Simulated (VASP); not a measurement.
Here is a VASP 6.6.1 calculation.

File INCAR:

```
SYSTEM = Be2ZnSO3
ALGO = Normal
EDIFF = 1E-6
ENCUT = 600
GGA = PE
GGA_COMPAT = .FALSE.
ISIF = 2
ISMEAR = 0
LASPH = .TRUE.
LCHARG = .FALSE.
LREAL = .FALSE.
LWAVE = .FALSE.
NBANDS = 29
NELM = 120
PREC = Accurate
SIGMA = 0.2
```

File KPOINTS:

```
k-points
0
G
  4 4 4
  0 0 0
```

File POSCAR:

```
Be2ZnSO3
1.0
    2.5897542084      1.4951952893      4.9052346888
   -2.5897542084      1.4951952893      4.9052346888
    0.0000000000     -2.9903905787      4.9052346888
Be Zn S O
2 1 1 3
Direct
    0.6445965967      0.6445965967      0.6445965967
    0.9667117245      0.9667117245      0.9667117245
    0.3046162021      0.3046162021      0.3046162021
    0.8061737453      0.8061737453      0.8061737453
    0.8054459155      0.3051869004      0.8054459155
    0.8054459155      0.8054459155      0.3051869004
    0.3051869004      0.8054459155      0.8054459155
```

Potentials or basis: VASP PAW PBE potentials, release 64 (Be, Zn, S, O).

Launch:

```console
$ cat potpaw_PBE.64/Be/POTCAR potpaw_PBE.64/Zn/POTCAR potpaw_PBE.64/S/POTCAR potpaw_PBE.64/O/POTCAR > POTCAR
$ mpirun -np 1 vasp_std > vasp.out
```

Q: Predict the band gap on the k mesh.

A: Zero (bands 20 and 21 overlap by 0.92 eV).

Q: Estimate the pressure.

A: -0.3 GPa.

Stress tensor (GPa, compression positive):
```
-0.49  0.00  0.00
 0.00 -0.49  0.00
 0.00  0.00  0.22
```

Caveat: the k points lie up to 0.37 Å⁻¹ apart, too coarse for converged energies and pressures of a metal.

The PBE single point behind this (7 atoms in its input) took 64 s on one MPI rank of Intel Xeon (Emerald Rapids). The host was shared, so the time is rough.
